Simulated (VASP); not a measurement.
# Nb (Im-3m) in VASP: a series of runs, part 2 of 2

VASP 6.6.1. The steps go on from the part before.

**3. Single point, PBEsol**

This run uses another cell than the first one, of 17.52 Å³/atom.

INCAR

```
SYSTEM = Nb
PREC = Accurate ; ENCUT = 500
EDIFF = 1E-6 ; ISMEAR = 0
SIGMA = 0.1 ; LREAL = .False.
LASPH = .True. ; NELM = 120
ALGO = Normal ; ISIF = 2
LWAVE = .False. ; LCHARG = .False.
GGA = PS ; NBANDS = 12
GGA_COMPAT = .False.
```

KPOINTS

```
Automatic mesh
0
Gamma
  18 18 18
  0 0 0
```

POSCAR

```
Nb
1.0
   -1.6362104315      1.6362104315      1.6362104315
    1.6362104315     -1.6362104315      1.6362104315
    1.6362104315      1.6362104315     -1.6362104315
Nb
1
Direct
    0.0000000000      0.0000000000      0.0000000000
```

Potentials or basis: VASP PAW PBE potentials, release 64 (Nb_sv).

Launch:

```console
cat potpaw_PBE.64/Nb_sv/POTCAR > POTCAR
mpirun -np 1 vasp_std > vasp.out
```

OUTCAR:

```text
SYSTEM = Nb
   PREC = Accurate
   ENCUT = 500
   EDIFF = 1E-6
   ISMEAR = 0
   LREAL = .False.
   LASPH = .True.
   NELM = 120
   ISIF = 2
   GGA = PS

 ion  position               nearest neighbor table
   1  0.000  0.000  0.000-

  LATTYP: Found a body centered cubic cell.
 ALAT       =     3.2724208630

  Lattice vectors:

 A1 = (  -1.6362104315,   1.6362104315,   1.6362104315)
 A2 = (   1.6362104315,  -1.6362104315,   1.6362104315)
 A3 = (   1.6362104315,   1.6362104315,  -1.6362104315)

Analysis of symmetry for initial positions (statically):
=====================================================================
 Subroutine PRICEL returns:
 Original cell was already a primitive cell.

 Routine SETGRP: Setting up the symmetry group for a
 body centered cubic supercell.

 Subroutine GETGRP returns: Found 48 space group operations
 (whereof 48 operations were pure point group operations)
 out of a pool of 48 trial point group operations.

The static configuration has the point symmetry O_h .

Analysis of symmetry for dynamics (positions and initial velocities):
=====================================================================
 Subroutine PRICEL returns:
 Original cell was already a primitive cell.

 Routine SETGRP: Setting up the symmetry group for a
 body centered cubic supercell.

 Subroutine GETGRP returns: Found 48 space group operations
 (whereof 48 operations were pure point group operations)
 out of a pool of 48 trial point group operations.

The dynamic configuration has the point symmetry O_h .

 Subroutine INISYM returns: Found 48 space group operations
 (whereof 48 operations are pure point group operations),
 and found     1 'primitive' translations

----------------------------------------------------------------------------------------

                                     Primitive cell

  volume of cell :      17.5217

  direct lattice vectors                    reciprocal lattice vectors
    -1.636210431  1.636210431  1.636210431     0.000000000  0.305584166  0.305584166
     1.636210431 -1.636210431  1.636210431     0.305584166  0.000000000  0.305584166
     1.636210431  1.636210431 -1.636210431     0.305584166  0.305584166  0.000000000

  length of vectors
     2.833999599  2.833999599  2.833999599     0.432161272  0.432161272  0.432161272

  position of ions in fractional coordinates (direct lattice)
     0.000000000  0.000000000  0.000000000

  ion indices of the primitive-cell ions
   primitive index   ion index
                 1           1

----------------------------------------------------------------------------------------

 KPOINTS: Automatic mesh

Automatic generation of k-mesh.
 Grid dimensions read from file:
 generate k-points for:   18   18   18

 Generating k-lattice:

  Cartesian coordinates                     Fractional coordinates (reciprocal lattice)
     0.000000000  0.016976898  0.016976898     0.055555556  0.000000000  0.000000000
     0.016976898  0.000000000  0.016976898     0.000000000  0.055555556  0.000000000
     0.016976898  0.016976898  0.000000000     0.000000000  0.000000000  0.055555556

  Length of vectors
     0.024008960  0.024008960  0.024008960

  Shift w.r.t. Gamma in fractional coordinates (k-lattice)
     0.000000000  0.000000000  0.000000000

 Subroutine IBZKPT returns following result:
 ===========================================

 Found    195 irreducible k-points:

 Following reciprocal coordinates:
            Coordinates               Weight
  0.000000  0.000000  0.000000      1.000000
  0.055556  0.000000  0.000000     12.000000
  0.111111  0.000000  0.000000     12.000000
  0.166667  0.000000  0.000000     12.000000
  0.222222  0.000000  0.000000     12.000000
  0.277778  0.000000  0.000000     12.000000
[... 16 lines left out ...]
  0.333333  0.111111  0.000000     48.000000
  0.388889  0.111111  0.000000     48.000000
 [... further k-points ...]
   k-points           NKPTS =    195   k-points in BZ     NKDIM =    195   number of bands    NBANDS=     12
   number of dos      NEDOS =    301   number of ions     NIONS =      1
   total plane-waves  NPLWV =  13824
   dimension x,y,z NGX =    24 NGY =   24 NGZ =   24
   dimension x,y,z NGXF=    48 NGYF=   48 NGZF=   48
   ions per type =               1
   NGX,Y,Z   is equivalent  to a cutoff of  14.08, 14.08, 14.08 a.u.
   NGXF,Y,Z  is equivalent  to a cutoff of  28.16, 28.16, 28.16 a.u.
 SYSTEM =  Nb
   PREC   = accura    normal or accurate (medium, high low for compatibility)
   ISTART =      0    job   : 0-new  1-cont  2-samecut
   ICHARG =      2    charge: 1-file 2-atom 10-const
   ISPIN  =      1    spin polarized calculation?
   LNONCOLLINEAR =      F non collinear calculations
   LSORBIT =      F    spin-orbit coupling
   LASPH  =      T    aspherical Exc in radial PAW
   ENCUT  =  500.0 eV  36.75 Ry    6.06 a.u.   5.17  5.17  5.17*2*pi/ulx,y,z
   NELM   =    120;   NELMIN=  2; NELMDL= -5     # of ELM steps
   EDIFF  = 0.1E-05   stopping-criterion for ELM
   LREAL  =      F    real-space projection
   EDIFFG = 0.1E-04   stopping-criterion for IOM
   NSW    =      0    number of steps for IOM
   IBRION =     -1    ionic relax: 0-MD 1-quasi-New 2-CG
   NFREE  =      0    steps in history (QN), initial steepest desc. (CG)
   ISIF   =      2    stress and relaxation
   ISYM   =      2    0-nonsym 1-usesym 2-fastsym
   POTIM  = 0.5000    time-step for ionic-motion
   TEBEG  =    0.0;   TEEND  =   0.0 temperature during run
   PSTRESS=    0.0 pullay stress
   NELECT =      13.0000    total number of electrons
   NUPDOWN=      -1.0000    fix difference up-down
   EMIN   =  10.00;   EMAX   =-10.00  energy-range for DOS
   EFERMI =   0.00;   METHOD = LEGACY
   ISMEAR =     0;   SIGMA  =   0.10  broadening in eV -4-tet -1-fermi 0-gaus
   EFERMI_NEDOS =   21; number of points for ismear=-14 and -15
   IALGO  =     38    algorithm
   IMIX   =      4    mixing-type and parameters
     AMIX     =   0.40;   BMIX     =  1.00
     AMIX_MAG =   1.60;   BMIX_MAG =  1.00
  volume/ion in A,a.u.               =      17.52       118.24
  Fermi-wavevector in a.u.,A,eV,Ry     =   1.482052  2.800672 29.884902  2.196478
  Thomas-Fermi vector in A             =   2.595886
   LORBIT       =      0    0 simple, 1 ext, 2 COOP (PROOUT), +10 PAW based schemes
   GGA     = PS    functional components
   LHFCALC =     F    Hartree Fock is set to
   AEXX    =    0.0000 exact exchange contribution
   IVDW    =     0    specifies the selected vdW correction
   LEPSILON=     F    determine dielectric tensor
   LRPA    =     F    only Hartree local field effects (RPA)
 non-spin polarized calculation
 Gauss-broadening in eV      SIGMA  =   0.10
  energy-cutoff  :      500.00
  volume of cell :       17.52
 maximum number of plane-waves:       466
 NGX is ok and might be reduce to    24

 number of electron      13.0000001 magnetization

 Free energy of the ion-electron system (eV)
  ---------------------------------------------------
  ext. energy  EPLUGINS =         0.00000000
  ---------------------------------------------------
  free energy    TOTEN  =       -10.95523296 eV

  energy without entropy =      -10.94736573  energy(sigma->0) =      -10.95129934

 E-fermi :  11.4170     XC(G=0): -12.7733

 val. band max:       11.4147102415   @ k =   0.2778   0.1111   0.0556
 cond. band min:      11.4187859029   @ k =   0.3333   0.1667   0.1667
 fundamental gap:      0.0040756614
 Fermi energy:        11.4170254407

 k-point     1 :       0.0000    0.0000    0.0000
  band No.  band energies     occupation
      1     -42.8045      2.00000
      2     -18.0576      2.00000
      3     -18.0576      2.00000
      4     -18.0576      2.00000
      5       5.4114      2.00000
      6      11.7892      0.00000
      7      11.7892      0.00000
      8      11.7892      0.00000
      9      14.7923      0.00000
     10      14.7923      0.00000
     11      25.7201      0.00000
     12      25.7201      0.00000
[... 331 lines left out ...]
 k-point    24 :       0.3889    0.1111    0.0000
  band No.  band energies     occupation
      1     -42.5277      2.00000
      2     -19.4563      2.00000
      3     -18.5690      2.00000
      4     -18.1373      2.00000
      5       7.9814      2.00000
      6       9.8266      2.00000
      7      12.6243      0.00000
      8      14.6899      0.00000
      9      15.8246      0.00000
     10      18.4317      0.00000
     11      23.6485      0.00000
     12      24.2246      0.00000

 [... further k-points ...]

------------------------ aborting loop because EDIFF is reached ----------------------------------------

  FORCE on cell =-STRESS in cart. coord.  units (eV):
  Direction    XX          YY          ZZ          XY          YZ          ZX
  --------------------------------------------------------------------------------------
  -------------------------------------------------------------------------------------
  Total       -0.0393414     -0.0393414     -0.0393414      0.0000000      0.0000000      0.0000000
  in kB       -3.5973553     -3.5973553     -3.5973553      0.0000000      0.0000000      0.0000000
  external PRESSURE =      -3.5973553 kB  Pullay stress =       0.0000000 kB

 VOLUME and BASIS-vectors are now :
 -----------------------------------------------------------------------------
  energy-cutoff  :      500.00
  volume of cell :       17.52
      direct lattice vectors                 reciprocal lattice vectors
    -1.636210431  1.636210431  1.636210431     0.000000000  0.305584166  0.305584166
     1.636210431 -1.636210431  1.636210431     0.305584166  0.000000000  0.305584166
     1.636210431  1.636210431 -1.636210431     0.305584166  0.305584166  0.000000000

 POSITION                                       TOTAL-FORCE (eV/Angst)
 -----------------------------------------------------------------------------------
      0.00000      0.00000      0.00000         0.000000     -0.000000      0.000000
 -----------------------------------------------------------------------------------
    total drift:                                0.000000      0.000000     -0.000000

  FREE ENERGIE OF THE ION-ELECTRON SYSTEM (eV)
  ---------------------------------------------------
  free  energy   TOTEN  =       -10.9552329616 eV

  energy  without entropy=      -10.9473657260  energy(sigma->0) =      -10.95129934
```

stdout:

```text
POSCAR found type information on POSCAR Nb
 POSCAR found :  1 types and       1 ions
 scaLAPACK will be used
 -----------------------------------------------------------------------------
|                                                                             |
|                                                                             |
|     You enforced a specific xc type in the INCAR file but a different       |
|     I HOPE YOU KNOW WHAT YOU ARE DOING!                                     |
|                                                                             |
 -----------------------------------------------------------------------------

 LDA part: xc-table for (Slater+PW92), standard interpolation
 POSCAR, INCAR and KPOINTS ok, starting setup
 FFT: planning ... GRIDC
 FFT: planning ... GRID_SOFT
 FFT: planning ... GRID
 WAVECAR not read
 entering main loop
```

It took 20 s on 1 thread of Intel Xeon 8481C, shared host; peak memory 0.17 GiB.

Results:

```yaml
Free_energy: -10.9552 eV
Pressure: -0.4 GPa
Band_gap_on_the_k_mesh: zero (an odd number of electrons rules out a gap without spin polarisation)
```

Levels at points of the mesh, in eV from the Fermi level:
| k point | band 2 | band 3 | band 4 | band 5 | band 6 | band 7 | band 8 | band 9 | band 10 | band 11 |
| --- | --- | --- | --- | --- | --- | --- | --- | --- | --- | --- |
| (0.00, 0.00, 0.00) | -29.47 | -29.47 | -29.47 | -6.01 | 0.37 | 0.37 | 0.37 | 3.38 | 3.38 | 14.30 |
| (0.50, 0.00, 0.00) | -30.97 | -29.94 | -29.49 | -3.84 | -1.73 | 2.44 | 3.43 | 4.13 | 6.66 | 11.71 |
| (0.50, 0.50, 0.50) | -30.49 | -30.49 | -30.49 | -3.88 | -3.88 | 5.85 | 5.85 | 5.85 | 9.30 | 9.30 |

Caveat: the PAW data sets were made with another functional, which shifts forces and pressure a little.
